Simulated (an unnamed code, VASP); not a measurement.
**Two plane-wave programs on SnTe**

File INCAR:

```
PREC = Accurate
ENCUT = 500
EDIFF = 1E-6
ISMEAR = 0
SIGMA = 0.03
LREAL = False
LASPH = True
NELM = 120
ALGO = Normal
ISIF = 2
LWAVE = False
LCHARG = False
GGA = PS
NBANDS = 17
GGA_COMPAT = False
```

File KPOINTS:

```
Automatic mesh
0
Gamma
  10 10 10
```

File POSCAR:

```
SnTe
1.0
    0.0000000000      3.2354125000      3.1565000000
    3.2354125000      0.0000000000      3.1565000000
    3.2354125000      3.2354125000      0.0000000000
Sn Te
1 1
Direct
    0.0000000000      0.0000000000      0.0000000000
    0.5000000000      0.5000000000      0.5000000000
```

Input for the unnamed code:

```yaml
crystal:
  lattice:
    - [0.0, 3.2354125, 3.1565]
    - [3.2354125, 0.0, 3.1565]
    - [3.2354125, 3.2354125, 0.0]
  atoms:
    - { symbol: Sn, position: [0.0, 0.0, 0.0] }
    - { symbol: Te, position: [0.5, 0.5, 0.5] }
basis:
  ecutwfc: 420
kpoints:
  mp_grid: { grid: [10, 10, 10] }
hamiltonian:
  xc: pbesol
scf:
  occupations: { method: gaussian, width: 0.03 }
output:
  forces: true
  stress: true
  eigenvalues: true
```

Change from the starting cell: strain +0.025 along x and y, +0.000 along z, atoms carried along.

Alike in both runs: task single point; functional PBEsol; k mesh 10 × 10 × 10; occupations gaussian, width 0.03 eV; no spin polarisation.

|  | VASP | unnamed code |
| --- | --- | --- |
| version | VASP 6.6.1 | unnamed code |
| potentials or method | VASP PAW PBE potentials, release 64 (Sn_d, Te) | scalar-relativistic, plane waves, PAW |
| plane-wave cutoff (eV) | 500 | 420 |
| valence electrons in the cell | 20 | 30 |

```csv
,VASP,unnamed code,unnamed code less VASP
gap on the k mesh at the Fermi level (eV),0.02,0.01,-0.001
least direct gap on the mesh (eV),0.02,0.01,-0.001
pressure (GPa),-2.5,-2.4,+0.02
"traceless stress, the component that is largest in VASP (GPa)",1.79,1.78,-0.007
```

VASP's potentials were made for PBE, not for PBEsol. The functional is the same, so the differences come from potentials, cutoffs and numerics. VASP's potentials hold 20 valence electrons a cell and the unnamed code's 30, so a difference there can come from the potentials and not from the codes.

Spin-orbit coupling is off throughout.

Time and hardware:

- unnamed code: 6.5 s of wall time on 1 thread of an Arm Neoverse V2, started by `dft run input.yaml --threads 1 --pin off --max-ram 2560MiB --backend cpu --events-out ev --progress --plain --runs-dir out`.

Each time is that of a single run on a host shared with other jobs, which can slow it. A time includes anything else that the run computed. The unnamed code was a development build.
